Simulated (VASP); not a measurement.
# Cs (Im-3m) in VASP: elastic constants with PBEsol

Aim: the elastic constants of Cs with PBEsol.

Everything below comes from runs of VASP 6.6.1. Logs are shortened: lines on timing, memory, paths and dates and some standing lists are left out, and cuts for length are marked.

## (1) The cell of the first run

The structure is cubic, space group Im-3m (No. 229). Conventional cell: a = 6.257 Å, b = 6.257 Å, c = 6.257 Å, α = 90.00°, β = 90.00°, γ = 90.00°.

## (2) Elastic constants, PBEsol

INCAR

```
SYSTEM = Cs
PREC = Accurate
ENCUT = 600
EDIFF = 1E-8
ISMEAR = -1
SIGMA = 0.05
LREAL = .FALSE.
LASPH = .TRUE.
NELM = 100
ALGO = Normal
ISIF = 3
LWAVE = .FALSE.
LCHARG = .FALSE.
GGA = PS
IBRION = 6
NFREE = 2
POTIM = 0.015
NSW = 1
```

KPOINTS

```
regular mesh
0
G
  6 6 6
  0 0 0
```

POSCAR

```
Cs
1.0
   -3.1284650614      3.1284650614      3.1284650614
    3.1284650614     -3.1284650614      3.1284650614
    3.1284650614      3.1284650614     -3.1284650614
Cs
1
Direct
    0.0000000000      0.0000000000      0.0000000000
```

Potentials or basis: VASP PAW PBE potentials, release 64 (Cs_sv).

Launch:

```console
cat potpaw_PBE.64/Cs_sv/POTCAR > POTCAR
mpirun -np 1 vasp_std > vasp.out
```

OUTCAR:

```text
SYSTEM = Cs
   PREC = Accurate
   ENCUT = 600
   EDIFF = 1E-8
   ISMEAR = -1
   LREAL = .FALSE.
   LASPH = .TRUE.
   NELM = 100
   ISIF = 3
   GGA = PS
   IBRION = 6
   NFREE = 2
   POTIM = 0.015
   NSW = 1

 ion  position               nearest neighbor table
   1  0.000  0.000  0.000-

  LATTYP: Found a body centered cubic cell.
 ALAT       =     6.2569301228

  Lattice vectors:

 A1 = (  -3.1284650614,   3.1284650614,   3.1284650614)
 A2 = (   3.1284650614,  -3.1284650614,   3.1284650614)
 A3 = (   3.1284650614,   3.1284650614,  -3.1284650614)

Analysis of symmetry for initial positions (statically):
=====================================================================
 Subroutine PRICEL returns:
 Original cell was already a primitive cell.

 Routine SETGRP: Setting up the symmetry group for a
 body centered cubic supercell.

 Subroutine GETGRP returns: Found 48 space group operations
 (whereof 48 operations were pure point group operations)
 out of a pool of 48 trial point group operations.

The static configuration has the point symmetry O_h .

Analysis of symmetry for dynamics (positions and initial velocities):
=====================================================================
 Subroutine PRICEL returns:
 Original cell was already a primitive cell.

 Routine SETGRP: Setting up the symmetry group for a
 body centered cubic supercell.

 Subroutine GETGRP returns: Found 48 space group operations
 (whereof 48 operations were pure point group operations)
 out of a pool of 48 trial point group operations.

The dynamic configuration has the point symmetry O_h .

 Subroutine INISYM returns: Found 48 space group operations
 (whereof 48 operations are pure point group operations),
 and found     1 'primitive' translations

----------------------------------------------------------------------------------------

                                     Primitive cell

  volume of cell :     122.4768

  direct lattice vectors                    reciprocal lattice vectors
    -3.128465061  3.128465061  3.128465061     0.000000000  0.159822785  0.159822785
     3.128465061 -3.128465061  3.128465061     0.159822785  0.000000000  0.159822785
     3.128465061  3.128465061 -3.128465061     0.159822785  0.159822785  0.000000000

  length of vectors
     5.418660436  5.418660436  5.418660436     0.226023551  0.226023551  0.226023551

  position of ions in fractional coordinates (direct lattice)
     0.000000000  0.000000000  0.000000000

  ion indices of the primitive-cell ions
   primitive index   ion index
                 1           1

----------------------------------------------------------------------------------------

 KPOINTS: regular mesh

Automatic generation of k-mesh.
 Grid dimensions read from file:
 generate k-points for:    6    6    6

 Generating k-lattice:

  Cartesian coordinates                     Fractional coordinates (reciprocal lattice)
     0.000000000  0.026637131  0.026637131     0.166666667  0.000000000  0.000000000
     0.026637131  0.000000000  0.026637131     0.000000000  0.166666667  0.000000000
     0.026637131  0.026637131  0.000000000     0.000000000  0.000000000  0.166666667

[... 59 lines left out ...]
   NUPDOWN=      -1.0000    fix difference up-down
   EMIN   =  10.00;   EMAX   =-10.00  energy-range for DOS
   EFERMI =   0.00;   METHOD = LEGACY
   ISMEAR =    -1;   SIGMA  =   0.05  broadening in eV -4-tet -1-fermi 0-gaus
   EFERMI_NEDOS =   21; number of points for ismear=-14 and -15
   IALGO  =     38    algorithm
   IMIX   =      4    mixing-type and parameters
     AMIX     =   0.40;   BMIX     =  1.00
     AMIX_MAG =   1.60;   BMIX_MAG =  1.00
  volume/ion in A,a.u.               =     122.48       826.51
  Fermi-wavevector in a.u.,A,eV,Ry     =   0.685706  1.295796  6.397353  0.470192
  Thomas-Fermi vector in A             =   1.765724
   LORBIT       =      0    0 simple, 1 ext, 2 COOP (PROOUT), +10 PAW based schemes
   GGA     = PS    functional components
   LHFCALC =     F    Hartree Fock is set to
   AEXX    =    0.0000 exact exchange contribution
   IVDW    =     0    specifies the selected vdW correction
   LEPSILON=     F    determine dielectric tensor
   LRPA    =     F    only Hartree local field effects (RPA)
 finite differences with symmetry
 non-spin polarized calculation
  energy-cutoff  :      600.00
  volume of cell :      122.48
 maximum number of plane-waves:      4124
 NGX is ok and might be reduce to    48
   NGX = 21   NGY = 21   NGZ = 21

--------------------------------------- Ionic step        1  -------------------------------------------

 number of electron       9.0000000 magnetization

 Free energy of the ion-electron system (eV)
  ---------------------------------------------------
  ext. energy  EPLUGINS =         0.00000000
  ---------------------------------------------------
  free energy    TOTEN  =        -0.92966774 eV

  energy without entropy =       -0.91168170  energy(sigma->0) =       -0.92067472

------------------------ aborting loop because EDIFF is reached ----------------------------------------

  FORCE on cell =-STRESS in cart. coord.  units (eV):
  Direction    XX          YY          ZZ          XY          YZ          ZX
  --------------------------------------------------------------------------------------
  -------------------------------------------------------------------------------------
  Total       -0.1504572     -0.1504572     -0.1504572      0.0000000      0.0000000     -0.0000000
  in kB       -1.9682014     -1.9682014     -1.9682014      0.0000000      0.0000000     -0.0000000
  external PRESSURE =      -1.9682014 kB  Pullay stress =       0.0000000 kB
[... 86 lines left out ...]
  FREE ENERGIE OF THE ION-ELECTRON SYSTEM (eV)
  ---------------------------------------------------
  free  energy   TOTEN  =        -0.9317968188 eV

  energy  without entropy=       -0.9138167675  energy(sigma->0) =       -0.92280679

[... ionic steps 4 to 12 ...]

--------------------------------------- Ionic step       13  -------------------------------------------

 number of electron       9.0000000 magnetization

------------------------ aborting loop because EDIFF is reached ----------------------------------------
[... 65 lines left out ...]
--------------------------------------- Ionic step       15  -------------------------------------------

 number of electron       9.0000000 magnetization

 Free energy of the ion-electron system (eV)
  ---------------------------------------------------
  ext. energy  EPLUGINS =         0.00000000
  ---------------------------------------------------
  free energy    TOTEN  =        -0.92966721 eV

  energy without entropy =       -0.91168117  energy(sigma->0) =       -0.92067419

 E-fermi :   0.2322     XC(G=0):  -5.3152

 val. band max:        0.1063022304   @ k =   0.1667   0.1667   0.1667
 cond. band min:       0.2490417546   @ k =   0.3333   0.1667   0.0000
 fundamental gap:      0.1427395242
 Fermi energy:         0.2321710428

 k-point     1 :       0.0000    0.0000    0.0000
  band No.  band energies     occupation
      1     -23.6598      2.00000
      2     -10.3875      2.00000
      3     -10.3875      2.00000
      4     -10.3875      2.00000
      5      -1.3907      2.00000
      6       2.6883      0.00000
      7       2.6883      0.00000
      8       2.6883      0.00000
[... 191 lines left out ...]
  FREE ENERGIE OF THE ION-ELECTRON SYSTEM (eV)
  ---------------------------------------------------
  free  energy   TOTEN  =        -0.9296672079 eV

  energy  without entropy=       -0.9116811682  energy(sigma->0) =       -0.92067419

 INTERNAL STRAIN TENSORS FROM STRAINED CELLS
 ============================================

 INTERNAL STRAIN TENSOR FOR ION    1 for displacements in x,y,z  (eV/Angst):
          X           Y           Z          XY          YZ          ZX
  --------------------------------------------------------------------------------
  x     0.00000     0.00000     0.00000    -0.00000    -0.00000     0.00000
  y    -0.00000    -0.00000    -0.00000    -0.00000     0.00000    -0.00000
  z     0.00000     0.00000     0.00000    -0.00000    -0.00000     0.00000

 INTERNAL STRAIN TENSORS FROM DISPLACED ATOMS
 ============================================

 INTERNAL STRAIN TENSOR FOR ION    1 for displacements in x,y,z  (eV/Angst):
          X           Y           Z          XY          YZ          ZX
  --------------------------------------------------------------------------------
  x     0.00000     0.00000     0.00000     0.00000     0.00000     0.00000
  y     0.00000     0.00000     0.00000     0.00000     0.00000     0.00000
  z     0.00000     0.00000     0.00000     0.00000     0.00000     0.00000

 Eigenvectors and eigenvalues of the dynamical matrix
 ----------------------------------------------------

   1 f  =    0.000000 THz     0.000000 2PiTHz    0.000000 cm-1     0.000000 meV
             X         Y         Z           dx          dy          dz
      0.000000  0.000000  0.000000    -0.061256    0.998122    0.000000

   2 f  =    0.000000 THz     0.000000 2PiTHz    0.000000 cm-1     0.000000 meV
             X         Y         Z           dx          dy          dz
      0.000000  0.000000  0.000000     0.998122    0.061256    0.000000

   3 f  =    0.000000 THz     0.000000 2PiTHz    0.000000 cm-1     0.000000 meV
             X         Y         Z           dx          dy          dz
      0.000000  0.000000  0.000000     0.000000    0.000000    1.000000

--------------------------------------------------------------------------------------------------------

 ELASTIC MODULI CONTR FROM IONIC RELAXATION (kBar)
 Direction    XX          YY          ZZ          XY          YZ          ZX
 --------------------------------------------------------------------------------
 XX           0.0000      0.0000      0.0000      0.0000      0.0000      0.0000
 YY           0.0000      0.0000      0.0000      0.0000      0.0000      0.0000
 ZZ           0.0000      0.0000      0.0000      0.0000      0.0000      0.0000
 XY           0.0000      0.0000      0.0000      0.0000      0.0000      0.0000
 YZ           0.0000      0.0000      0.0000      0.0000      0.0000      0.0000
 ZX           0.0000      0.0000      0.0000      0.0000      0.0000      0.0000
 --------------------------------------------------------------------------------

 TOTAL ELASTIC MODULI (kBar)
 Direction    XX          YY          ZZ          XY          YZ          ZX
 --------------------------------------------------------------------------------
 XX          16.1815     15.2802     15.2802      0.0000     -0.0000     -0.0000
 YY          15.2802     16.1815     15.2802      0.0000      0.0000     -0.0000
 ZZ          15.2802     15.2802     16.1815      0.0000      0.0000      0.0000
 XY           0.0000      0.0000      0.0000      0.5320      0.0000      0.0000
 YZ          -0.0000      0.0000      0.0000      0.0000      0.5320      0.0000
 ZX          -0.0000     -0.0000      0.0000      0.0000      0.0000      0.5320
 --------------------------------------------------------------------------------
```

Wall time 7.2 min (1 thread of Intel Xeon Platinum 8488C (Sapphire Rapids), shared host); peak memory 0.42 GiB.

Results:

```
Elastic constants C11, C12, C44 : 1, 1, 0 GPa
Voigt bulk modulus              : 1 GPa
```

Elastic tensor in Voigt notation (GPa, in the Cartesian axes of the cell as first typed):
```
1 1 1 0 0 0
1 1 1 0 0 0
1 1 1 0 0 0
0 0 0 0 0 0
0 0 0 0 0 0
0 0 0 0 0 0
```

Clamped-ion elastic tensor (GPa):
```
1 1 1 0 0 0
1 1 1 0 0 0
1 1 1 0 0 0
0 0 0 0 0 0
0 0 0 0 0 0
0 0 0 0 0 0
```

On the elastic constants: the cell is under a tension of 0.20 GPa (a pressure of −0.20 GPa), the mean of the first three numbers on OUTCAR's first "in kB" line. VASP's IBRION = 6 tables leave the pressure out of the nine constants of the upper-left block (C11, C12, …, C33). This is a convention, and it matters only for a stressed cell: the moduli and the test of stability need the slopes of stress against strain, which include it. So 0.20 GPa was taken from those nine, and the others, such as C44, are unchanged. That makes C11 1 GPa in place of 2, and the Voigt bulk modulus 1 GPa in place of 2. The table in the OUTCAR excerpt is as VASP printed it.

Caveat: the PAW data sets were made with another functional, which shifts forces and pressure a little; spin-orbit coupling is left out, which moves the levels of the heavy elements.
